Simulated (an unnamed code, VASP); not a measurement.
This is a calculation of MnS for the unnamed code.

The input input.yaml:

```yaml
crystal:
  lattice:
    - [3.9535769233, 0.0, 0.0]
    - [-1.9767884617, 3.4238980514, 0.0]
    - [0.0, 0.0, 6.34252886]
  atoms:
    - { symbol: Mn, position: [0.6666666667, 0.3333333333, 0.49884467], spin: 6.0 }
    - { symbol: Mn, position: [0.3333333333, 0.6666666667, 0.99884467], spin: 6.0 }
    - { symbol: S, position: [0.3333333333, 0.6666666667, 0.6261543] }
    - { symbol: S, position: [0.6666666667, 0.3333333333, 0.1261543] }
hamiltonian:
  xc: pbesol
  pseudopotentials: { kind: paw }
magnetization:
  spin_polarized: true
  initial_magnetization: 12.0
  spin_locking: { lock_magnetization: hard }
kpoints:
  mp_grid: { grid: [7, 7, 4] }
scf:
  occupations: { method: fermi_dirac, width: 0.05 }
  lower_state_search: "off"
output:
  forces: true
  stress: true
  eigenvalues: true
```

Potentials or basis: unnamed-code PAW.

The run is started by

```bash
$ dft run input.yaml --threads 2 --pin off --max-ram 5632MiB --backend cpu --events-out ev --progress --plain --runs-dir out
```

Task: Translate it to VASP 6.6.1. Potentials there: VASP PAW PBE potentials, release 64 (Mn_sv, S).

Result: As run (the cutoff follows the program's own potentials):

Contents of INCAR:

```
PREC = Accurate
ENCUT = 680
EDIFF = 1E-6
ISMEAR = -1
SIGMA = 0.05
LREAL = F
LASPH = T
NELM = 200
ALGO = Normal
ISIF = 2
LWAVE = F
LCHARG = F
ISPIN = 2
MAGMOM = 6 6 0 0
LORBIT = 11
NUPDOWN = 12.0
LMAXMIX = 4
GGA = PS
NBANDS = 33
GGA_COMPAT = F
```

File KPOINTS:

```
regular mesh
0
Gamma
  7 7 4
```

POSCAR

```
MnS
1.0
    3.9535769233      0.0000000000      0.0000000000
   -1.9767884617      3.4238980514      0.0000000000
    0.0000000000      0.0000000000      6.3425288600
Mn S
2 2
Direct
    0.6666666667      0.3333333333      0.4988446700
    0.3333333333      0.6666666667      0.9988446700
    0.3333333333      0.6666666667      0.6261543000
    0.6666666667      0.3333333333      0.1261543000
```

Potentials or basis: VASP PAW PBE potentials, release 64 (Mn_sv, S).

Run with:

```bash
$ cat potpaw_PBE.64/Mn_sv/POTCAR potpaw_PBE.64/S/POTCAR > POTCAR
$ mpirun -np 1 vasp_std > vasp.out
```

Both were run:

|  | VASP | unnamed code | unnamed code less VASP |
| --- | --- | --- | --- |
| pressure (GPa) | 10.5 | 10.6 | +0.12 |
| traceless stress, the component that is largest in VASP (GPa) | 1.36 | 1.37 | +0.010 |
| rms of the force components (eV/Å) | 0.171 | 0.171 | +0.0006 |
| net moment per atom (μB) | 3.00 | 3.00 | 0.000 |
| size of the moment on the site where the two differ most (μB) | 0.42 | 0.50 | +0.073 |

VASP's potentials were made for PBE, not for PBEsol. Site moments also hang on the region over which each program counts them. Atom by atom the forces differ by 0.001 eV/Å (rms over components).

Cost of the runs:

- unnamed code: 4.3 s of wall time on 2 threads of an AMD EPYC 7R13 (Zen 3), started by `dft run input.yaml --threads 2 --pin off --max-ram 5632MiB --backend cpu --events-out ev --progress --plain --runs-dir out`.

Each time is that of a single run on a host shared with other jobs, which can slow it. A time includes anything else that the run computed. The unnamed code was a development build.
